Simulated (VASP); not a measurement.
**AlCo (CsCl type): relaxation of cell and atoms with PBE**

AlCo (CsCl type):

```
Co Al
1.0
     2.67951    0.00000    0.00000
     0.00000    2.67951    0.00000
     0.00000    0.00000    2.67951
Co Al
1 1
Cartesian
  0.0000 0.0000 0.0000
  1.3398 1.3398 1.3398
```

- Program: VASP 6.6.1
- Task: relaxation of cell and atoms
- Functional: PBE
- Potentials or basis: VASP PAW PBE potentials, release 64 (Co, Al)
- Cutoff: 600 eV
- k mesh: 15 × 15 × 15
- Occupations: fermi-dirac, width 0.08 eV
- Spin: no spin polarisation
- Target pressure: 50 GPa
- Dipole correction: no
- Further INCAR settings: ALGO = Normal; EDIFF = 1e-07; IBRION = 2; EDIFFG = -0.005; NSW = 32; ISIF = 3

```yaml
Relaxed_volume: 9.61 Å³/atom
Relaxed_cell: a = 2.679 Å, b = 2.679 Å, c = 2.679 Å, α = 90.00°, β = 90.00°, γ = 90.00°
Space_group_after_relaxing_to_0.1_Å: Pm-3m (No. 221)
Energy_change_on_relaxing_the_run_minimises_the_enthalpy: +1.6 meV/atom
Ionic_steps: 3
Pressure_after_relaxing: 50.0 GPa
Band_gap_on_the_k_mesh: zero (bands 6 and 7 overlap by 2.17 eV)
```

The path:
| step | energy change (eV) | largest force (eV/Å) | pressure (GPa) | volume (Å³) |
| --- | --- | --- | --- | --- |
| 1 | 0.0000 | 0.0000 | 49.84 | 19.24 |
| 2 | 0.0081 | 0.0000 | 50.35 | 19.21 |
| 3 | 0.0032 | 0.0000 | 50.02 | 19.23 |

Final structure:
```
Co Al
1.0
     2.67904    0.00000    0.00000
     0.00000    2.67904    0.00000
     0.00000    0.00000    2.67904
Co Al
1 1
Cartesian
  0.0000 0.0000 0.0000
  1.3395 1.3395 1.3395
```

Levels at points of the mesh, in eV from the Fermi level:
```
           k point  band 4  band 5  band 6  band 7  band 8  band 9
(0.00, 0.00, 0.00)   -1.09   -1.09   -1.09    6.99    6.99    6.99
```

Wall time 42 s on 1 thread of AMD EPYC 9R14 (Zen 4) (shared host), peak memory 0.13 GiB.

Caveat: the cell is relaxed towards a set pressure, so the run minimises the enthalpy, not the energy; the run has no spin polarisation. Spin polarisation is off, so any magnetic state and its effect on volume and gap are missing.
